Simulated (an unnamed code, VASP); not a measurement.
**One calculation of SnTe3, two programs**

```xyz
4
Lattice="6.3883 0.0000 0.0000 -3.1941 5.5324 0.0000 0.0000 0.0000 5.4646" Properties=species:S:1:pos:R:3 pbc="T T T"
Sn    0.0000    0.0000    0.0000
Te    3.1941    0.0000    0.0000
Te   -1.5971    2.7662    0.0000
Te    1.5971    2.7662    0.0000
```

Alike in both runs: task relaxation of cell and atoms; functional PBE; k mesh 12 × 12 × 8; occupations gaussian, width 0.1 eV; no spin polarisation.

|  | VASP | unnamed code |
| --- | --- | --- |
| version | VASP 6.6.1 | unnamed code |
| potentials or method | VASP PAW PBE potentials, release 64 (Sn_d, Te) | scalar-relativistic, plane waves, PAW |
| plane-wave cutoff (eV) | 600 | 420 |
| valence electrons in the cell | 32 | 62 |

VASP gave:

- gap on the k mesh at the Fermi level, each at its own relaxed structure (eV): none
- relaxed volume (Å³/atom): 51.68
- relaxed length of the cell vector where the two differ most in proportion (Å): 5.857

Problem. Estimate the unnamed code's values.

Solution. gap on the k mesh at the Fermi level, each at its own relaxed structure (eV): none; relaxed volume (Å³/atom): 48.28; relaxed length of the cell vector where the two differ most in proportion (Å): 5.465.

A gap of «none» marks a metal or a gap that the smearing closes. One of these differences is far larger than is usual between the two programs; its cause wasn't traced. VASP's potentials hold 32 valence electrons a cell and the unnamed code's 62, so a difference there can come from the potentials and not from the codes.

Neither program's run includes spin-orbit coupling.

Cost of the runs:

- unnamed code: 41 s of wall time on 1 thread of an Intel Xeon 6975P-C (Granite Rapids), started by `dft run input.yaml --threads 1 --pin off --max-ram 2560MiB --backend cpu --events-out ev --progress --plain --runs-dir out`.

Each time is that of a single run on a shared host, so it is rough. The unnamed code's time covers its whole relaxation, of 2 steps. The unnamed code was a development build.
